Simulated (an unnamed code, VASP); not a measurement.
## CdI2 in VASP and in the unnamed code

INCAR

```
ALGO = Normal
EDIFF = 1E-6
ENCUT = 500
GGA = PE
GGA_COMPAT = F
ISIF = 2
ISMEAR = -1
LASPH = T
LCHARG = T
LELF = T
LREAL = F
LVHAR = T
LWAVE = F
NBANDS = 20
NELM = 120
PREC = Accurate
SIGMA = 0.05
```

File KPOINTS:

```
k-points
0
Gamma
  7 7 4
```

The input POSCAR:

```
CdI2
1.0
    4.2440000000      0.0000000000      0.0000000000
   -2.1220000000      3.6754118137      0.0000000000
    0.0000000000      0.0000000000      6.8590000000
I Cd
2 1
Direct
    0.6666666667      0.3333333333      0.7508000000
    0.3333333333      0.6666666667      0.2492000000
    0.0000000000      0.0000000000      0.0000000000
```

File input.yaml:

```yaml
crystal:
  lattice:
    - [4.244, 0.0, 0.0]
    - [-2.122, 3.6754118137, 0.0]
    - [0.0, 0.0, 6.859]
  atoms:
    - { symbol: I, position: [0.6666666667, 0.3333333333, 0.7508] }
    - { symbol: I, position: [0.3333333333, 0.6666666667, 0.2492] }
    - { symbol: Cd, position: [0.0, 0.0, 0.0] }
kpoints:
  mp_grid: { grid: [7, 7, 4] }
scf:
  occupations: { method: fermi_dirac, width: 0.05 }
hamiltonian:
  xc: pbe
  pseudopotentials: { kind: all_electron, lapw: { basis_error: 0.001 } }
output:
  forces: true
  stress: true
  eigenvalues: true
```

Alike in both runs: task single point; functional PBE; k mesh 7 × 7 × 4; occupations fermi-dirac, width 0.05 eV; no spin polarisation.

|  | VASP | unnamed code |
| --- | --- | --- |
| version | VASP 6.6.1 | unnamed code |
| potentials or method | VASP PAW PBE potentials, release 64 (I, Cd), cutoff 500 eV | all-electron LAPW, scalar-relativistic |

VASP gave:

* gap on the k mesh at the Fermi level (eV): 2.41
* least direct gap on the mesh (eV): 2.61
* pressure (GPa): 2.0
* rms of the force components (eV/Å): 0.068

Q: Which values does the unnamed code return?

A: gap on the k mesh at the Fermi level (eV): 2.42; least direct gap on the mesh (eV): 2.63; pressure (GPa): 1.9; rms of the force components (eV/Å): 0.058.

Atom by atom the forces differ by 0.010 eV/Å (rms over components). The unnamed code ran all-electron here, and VASP with PAW potentials.

Spin-orbit coupling is off throughout.

How long it took:

|  | VASP | unnamed code |
| --- | --- | --- |
| wall time | not given | 20 s |
| run on | 1 core | 2 threads |
| processor | Intel Xeon 6975P-C (Granite Rapids) | AMD EPYC 7R43 (Zen 3) |
| launch command | `mpirun -np 1 vasp_std > vasp.out` | `dft run input.yaml --threads 2 --pin off --max-ram 6144MiB --backend cpu --events-out ev --progress --plain --runs-dir out` |

Each time is that of a single run on a host shared with other jobs, which can slow it. A run may also have computed things that aren't shown. The unnamed code was a development build. These times show the scale of the cost.
